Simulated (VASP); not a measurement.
# Mo (Im-3m) in VASP: single point with PBE

Aim: the single point of Mo with PBE.

All numbers are computed with VASP 6.6.1; they aren't measurements. Logs are shortened: lines on timing, memory, paths and dates and some standing lists are left out, and cuts for length are marked.

### Step 1. The cell of the first run

The structure is cubic, space group Im-3m (No. 229). The conventional cell has a = 3.161 Å, b = 3.161 Å, c = 3.161 Å, α = 90.00°, β = 90.00°, γ = 90.00°. Mo (site symmetry m-3m) has 14 Mo at 2.74 to 3.16 Å within 3.6 Å.

### Step 2. Single point, PBE

POSCAR reads:

```
Mo
1.0
   -1.5806498508      1.5806498508      1.5806498508
    1.5806498508     -1.5806498508      1.5806498508
    1.5806498508      1.5806498508     -1.5806498508
Mo
1
Direct
    0.0000000000      0.0000000000      0.0000000000
```

INCAR.step1 reads:

```
PREC     = Accurate       # precision mode
ENCUT    = 400            # plane-wave cutoff, eV
EDIFF    = 1E-6           # SCF threshold, eV
ISMEAR   = 0              # smearing method
SIGMA    = 0.3            # smearing width, eV
LREAL    = False          # projectors in reciprocal space
LASPH    = True           # aspherical terms in the spheres
NELM     = 120            # most SCF steps
ALGO     = Normal         # electronic algorithm
ISIF     = 2              # what is computed and relaxed
LWAVE    = False          # write WAVECAR
LCHARG   = True           # write CHGCAR
LMAXMIX  = 4              # l up to which the mixer works
GGA      = PE             # functional
NBANDS   = 13             # bands
GGA_COMPAT= False        
NEDOS    = 2001           # points of the DOS
LORBIT   = 11             # projections on sites
```

KPOINTS.step1 reads:

```
regular mesh
0
Gamma
  18 18 18
```

INCAR.step2 reads:

```
PREC     = Accurate       # precision mode
ENCUT    = 400            # plane-wave cutoff, eV
EDIFF    = 1E-6           # SCF threshold, eV
ISMEAR   = -5             # smearing method
SIGMA    = 0.3            # smearing width, eV
LREAL    = False          # projectors in reciprocal space
LASPH    = True           # aspherical terms in the spheres
NELM     = 120            # most SCF steps
ALGO     = Normal         # electronic algorithm
ISIF     = 2              # what is computed and relaxed
LWAVE    = False          # write WAVECAR
LCHARG   = False          # write CHGCAR
LMAXMIX  = 4              # l up to which the mixer works
GGA      = PE             # functional
LORBIT   = 11             # projections on sites
NEDOS    = 1001           # points of the DOS
ICHARG   = 11             # starting density
GGA_COMPAT= False
```

KPOINTS.step2 reads:

```
regular mesh
0
Gamma
  27 27 27
```

Potentials or basis: VASP PAW PBE potentials, release 64 (Mo_sv).

Started as:

```console
> cat potpaw_PBE.64/Mo_sv/POTCAR > POTCAR
> cp INCAR.step1 INCAR
> cp KPOINTS.step1 KPOINTS
> mpirun -np 1 vasp_std > vasp.out
> cp INCAR.step2 INCAR
> cp KPOINTS.step2 KPOINTS
> mpirun -np 1 vasp_std > vasp.out
```

OUTCAR:

```text
PREC = Accurate
   ENCUT = 400
   EDIFF = 1E-6
   ISMEAR = -5
   LREAL = False
   LASPH = True
   NELM = 120
   ISIF = 2
   GGA = PE
   LORBIT = 11
   ICHARG = 11

 ion  position               nearest neighbor table
   1  0.000  0.000  0.000-

  LATTYP: Found a body centered cubic cell.
 ALAT       =     3.1612997016

  Lattice vectors:

 A1 = (  -1.5806498508,   1.5806498508,   1.5806498508)
 A2 = (   1.5806498508,  -1.5806498508,   1.5806498508)
 A3 = (   1.5806498508,   1.5806498508,  -1.5806498508)

Analysis of symmetry for initial positions (statically):
=====================================================================
 Subroutine PRICEL returns:
 Original cell was already a primitive cell.

 Routine SETGRP: Setting up the symmetry group for a
 body centered cubic supercell.

 Subroutine GETGRP returns: Found 48 space group operations
 (whereof 48 operations were pure point group operations)
 out of a pool of 48 trial point group operations.

The static configuration has the point symmetry O_h .

Analysis of symmetry for dynamics (positions and initial velocities):
=====================================================================
 Subroutine PRICEL returns:
 Original cell was already a primitive cell.

 Routine SETGRP: Setting up the symmetry group for a
 body centered cubic supercell.

 Subroutine GETGRP returns: Found 48 space group operations
 (whereof 48 operations were pure point group operations)
 out of a pool of 48 trial point group operations.

The dynamic configuration has the point symmetry O_h .

 Subroutine INISYM returns: Found 48 space group operations
 (whereof 48 operations are pure point group operations),
 and found     1 'primitive' translations

----------------------------------------------------------------------------------------

                                     Primitive cell

  volume of cell :      15.7967

  direct lattice vectors                    reciprocal lattice vectors
    -1.580649851  1.580649851  1.580649851     0.000000000  0.316325592  0.316325592
     1.580649851 -1.580649851  1.580649851     0.316325592  0.000000000  0.316325592
     1.580649851  1.580649851 -1.580649851     0.316325592  0.316325592  0.000000000

  length of vectors
     2.737765851  2.737765851  2.737765851     0.447351943  0.447351943  0.447351943

  position of ions in fractional coordinates (direct lattice)
     0.000000000  0.000000000  0.000000000

  ion indices of the primitive-cell ions
   primitive index   ion index
                 1           1

----------------------------------------------------------------------------------------

 KPOINTS: regular mesh

Automatic generation of k-mesh.
 Grid dimensions read from file:
 generate k-points for:   27   27   27

 Generating k-lattice:

  Cartesian coordinates                     Fractional coordinates (reciprocal lattice)
     0.000000000  0.011715763  0.011715763     0.037037037  0.000000000  0.000000000
     0.011715763  0.000000000  0.011715763     0.000000000  0.037037037  0.000000000
     0.011715763  0.011715763  0.000000000     0.000000000  0.000000000  0.037037037

  Length of vectors
     0.016568590  0.016568590  0.016568590

  Shift w.r.t. Gamma in fractional coordinates (k-lattice)
     0.000000000  0.000000000  0.000000000

 TETIRR: Found  23679 inequivalent tetrahedra from   118098

 Subroutine IBZKPT returns following result:
 ===========================================

 Found    560 irreducible k-points:

 Following reciprocal coordinates:
            Coordinates               Weight
  0.000000  0.000000  0.000000      1.000000
  0.037037  0.000000  0.000000     12.000000
  0.074074  0.000000  0.000000     12.000000
  0.111111  0.000000  0.000000     12.000000
  0.148148  0.000000  0.000000     12.000000
  0.185185  0.000000  0.000000     12.000000
[... 16 lines left out ...]
  0.333333  0.037037  0.000000     48.000000
  0.370370  0.037037 -0.000000     48.000000
 [... further k-points ...]
   k-points           NKPTS =    560   k-points in BZ     NKDIM =    560   number of bands    NBANDS=     11
   number of dos      NEDOS =   1001   number of ions     NIONS =      1
   total plane-waves  NPLWV =   5832
   dimension x,y,z NGX =    18 NGY =   18 NGZ =   18
   dimension x,y,z NGXF=    36 NGYF=   36 NGZF=   36
   ions per type =               1
   NGX,Y,Z   is equivalent  to a cutoff of  10.93, 10.93, 10.93 a.u.
   NGXF,Y,Z  is equivalent  to a cutoff of  21.86, 21.86, 21.86 a.u.
 SYSTEM =  unknown system
   PREC   = accura    normal or accurate (medium, high low for compatibility)
   ISTART =      0    job   : 0-new  1-cont  2-samecut
   ICHARG =     11    charge: 1-file 2-atom 10-const
   ISPIN  =      1    spin polarized calculation?
   LNONCOLLINEAR =      F non collinear calculations
   LSORBIT =      F    spin-orbit coupling
   LASPH  =      T    aspherical Exc in radial PAW
   ENCUT  =  400.0 eV  29.40 Ry    5.42 a.u.   4.46  4.46  4.46*2*pi/ulx,y,z
   NELM   =    120;   NELMIN=  2; NELMDL=  0     # of ELM steps
   EDIFF  = 0.1E-05   stopping-criterion for ELM
   LREAL  =      F    real-space projection
   EDIFFG = 0.1E-04   stopping-criterion for IOM
   NSW    =      0    number of steps for IOM
   IBRION =     -1    ionic relax: 0-MD 1-quasi-New 2-CG
   NFREE  =      0    steps in history (QN), initial steepest desc. (CG)
   ISIF   =      2    stress and relaxation
   ISYM   =      2    0-nonsym 1-usesym 2-fastsym
   POTIM  = 0.5000    time-step for ionic-motion
   TEBEG  =    0.0;   TEEND  =   0.0 temperature during run
   PSTRESS=    0.0 pullay stress
   NELECT =      14.0000    total number of electrons
   NUPDOWN=      -1.0000    fix difference up-down
   EMIN   =  10.00;   EMAX   =-10.00  energy-range for DOS
   EFERMI =   0.00;   METHOD = LEGACY
   ISMEAR =    -5;   SIGMA  =   0.30  broadening in eV -4-tet -1-fermi 0-gaus
   EFERMI_NEDOS =   21; number of points for ismear=-14 and -15
   IALGO  =     38    algorithm
   IMIX   =      4    mixing-type and parameters
     AMIX     =   0.40;   BMIX     =  1.00
     AMIX_MAG =   1.60;   BMIX_MAG =  1.00
  volume/ion in A,a.u.               =      15.80       106.60
  Fermi-wavevector in a.u.,A,eV,Ry     =   1.572516  2.971625 33.644591  2.472808
  Thomas-Fermi vector in A             =   2.673939
   LORBIT       =     11    0 simple, 1 ext, 2 COOP (PROOUT), +10 PAW based schemes
   GGA     = PE    functional components
   LHFCALC =     F    Hartree Fock is set to
   AEXX    =    0.0000 exact exchange contribution
   IVDW    =     0    specifies the selected vdW correction
   LEPSILON=     F    determine dielectric tensor
   LRPA    =     F    only Hartree local field effects (RPA)
 non-spin polarized calculation
 Fermi weights with tetrahedron method with Bloechl corrections
  energy-cutoff  :      400.00
  volume of cell :       15.80
 maximum number of plane-waves:       321
 NGX is ok and might be reduce to    18

 number of electron      14.0000004 magnetization

 Free energy of the ion-electron system (eV)
  ---------------------------------------------------
  ext. energy  EPLUGINS =         0.00000000
  ---------------------------------------------------
  free energy    TOTEN  =       -10.93369845 eV

  energy without entropy =      -10.93369845  energy(sigma->0) =      -10.93369845

 E-fermi :  12.4486     XC(G=0): -13.3309

 val. band max:       12.4815806581   @ k =   0.4074   0.1111   0.0741
 cond. band min:      12.4278754625   @ k =  -0.2593   0.3704   0.1481
 fundamental gap:     -0.0537051955
 Fermi energy:        12.4486175198

 k-point     1 :       0.0000    0.0000    0.0000
  band No.  band energies     occupation
      1     -48.8463      2.00000
      2     -22.1407      2.00000
      3     -22.1407      2.00000
      4     -22.1407      2.00000
      5       5.2248      2.00000
      6      11.0830      2.00000
      7      11.0831      2.00000
      8      11.0831      2.00000
      9      14.0702      0.00000
     10      14.0702      0.00000
     11      27.2419      0.00000

 k-point     2 :       0.0370    0.0000    0.0000
  band No.  band energies     occupation
      1     -48.8429      2.00000
      2     -22.1603      2.00000
      3     -22.1467      2.00000
      4     -22.1408      2.00000
      5       5.2854      2.00000
      6      11.0487      2.00000
      7      11.0781      2.00000
      8      11.1394      2.00000
      9      14.0176      0.00000
     10      14.0709      0.00000
     11      27.3190      0.00000

 k-point     3 :       0.0741    0.0000    0.0000
  band No.  band energies     occupation
      1     -48.8331      2.00000
      2     -22.2162      2.00000
      3     -22.1639      2.00000
      4     -22.1406      2.00000
      5       5.4637      2.00000
      6      10.9495      2.00000
      7      11.0597      2.00000
      8      11.3079      2.00000
      9      13.8796      0.00000
     10      14.0749      0.00000
     11      27.4283      0.00000

 k-point     4 :       0.1111    0.0000    0.0000
  band No.  band energies     occupation
      1     -48.8172      2.00000
      2     -22.3078      2.00000
      3     -22.1922      2.00000
      4     -22.1410      2.00000
      5       5.7479      2.00000
      6      10.7948      2.00000
      7      11.0178      2.00000
      8      11.5844      2.00000
      9      13.7058      0.00000
     10      14.0837      0.00000
     11      27.5876      0.00000
[... 239 lines left out ...]
 k-point    22 :       0.2963    0.0370    0.0000
  band No.  band energies     occupation
      1     -48.6688      2.00000
      2     -23.1047      2.00000
      3     -22.4469      2.00000
      4     -22.1547      2.00000
      5       7.4957      2.00000
      6       9.6007      2.00000
      7      11.3578      2.00000
      8      13.7341      0.00000
      9      14.4237      0.00000
     10      14.7575      0.00000
     11      26.2303      0.00000

 k-point    23 :       0.3333    0.0370    0.0000
  band No.  band energies     occupation
      1     -48.6432      2.00000
      2     -23.2341      2.00000
      3     -22.4905      2.00000
      4     -22.1558      2.00000
      5       7.4674      2.00000
      6       9.4235      2.00000
      7      11.9069      2.03790
      8      13.9029      0.00000
      9      14.5201      0.00000
     10      15.4635      0.00000
     11      25.6357      0.00000

 k-point    24 :       0.3704    0.0370   -0.0000
  band No.  band energies     occupation
      1     -48.6215      2.00000
      2     -23.3416      2.00000
      3     -22.5269      2.00000
      4     -22.1568      2.00000
      5       7.3829      2.00000
      6       9.2799      2.00000
      7      12.5179      0.95695
      8      14.0491      0.00000
      9      14.6268      0.00000
     10      16.1288      0.00000
     11      25.0997      0.00000

 [... further k-points ...]

------------------------ aborting loop because EDIFF is reached ----------------------------------------

  FORCE on cell =-STRESS in cart. coord.  units (eV):
  Direction    XX          YY          ZZ          XY          YZ          ZX
  --------------------------------------------------------------------------------------
  -------------------------------------------------------------------------------------
  Total       -0.1107937     -0.1107937     -0.1107937     -0.0000000      0.0000000     -0.0000000
  in kB      -11.2372143    -11.2372143    -11.2372143     -0.0000000      0.0000000     -0.0000000
  external PRESSURE =     -11.2372143 kB  Pullay stress =       0.0000000 kB

 VOLUME and BASIS-vectors are now :
 -----------------------------------------------------------------------------
  energy-cutoff  :      400.00
  volume of cell :       15.80
      direct lattice vectors                 reciprocal lattice vectors
    -1.580649851  1.580649851  1.580649851     0.000000000  0.316325592  0.316325592
     1.580649851 -1.580649851  1.580649851     0.316325592  0.000000000  0.316325592
     1.580649851  1.580649851 -1.580649851     0.316325592  0.316325592  0.000000000

 POSITION                                       TOTAL-FORCE (eV/Angst)
 -----------------------------------------------------------------------------------
      0.00000      0.00000      0.00000         0.000000     -0.000000     -0.000000
 -----------------------------------------------------------------------------------
    total drift:                                0.000000      0.000000     -0.000000

  FREE ENERGIE OF THE ION-ELECTRON SYSTEM (eV)
  ---------------------------------------------------
  free  energy   TOTEN  =       -10.9336984537 eV

  energy  without entropy=      -10.9336984537  energy(sigma->0) =      -10.93369845

 total charge

# of ion       s       p       d       tot
------------------------------------------
    1        2.379   6.205   3.892  12.475
```

Wall time 72 s (1 thread of Intel Xeon 8481C, shared host); peak memory 0.22 GiB.

Results:

| Quantity | Value |
| --- | --- |
| Valence electrons inside the program's atomic spheres | Mo 12.47 |

Caveat: so wide a smearing shifts energies and pressures.
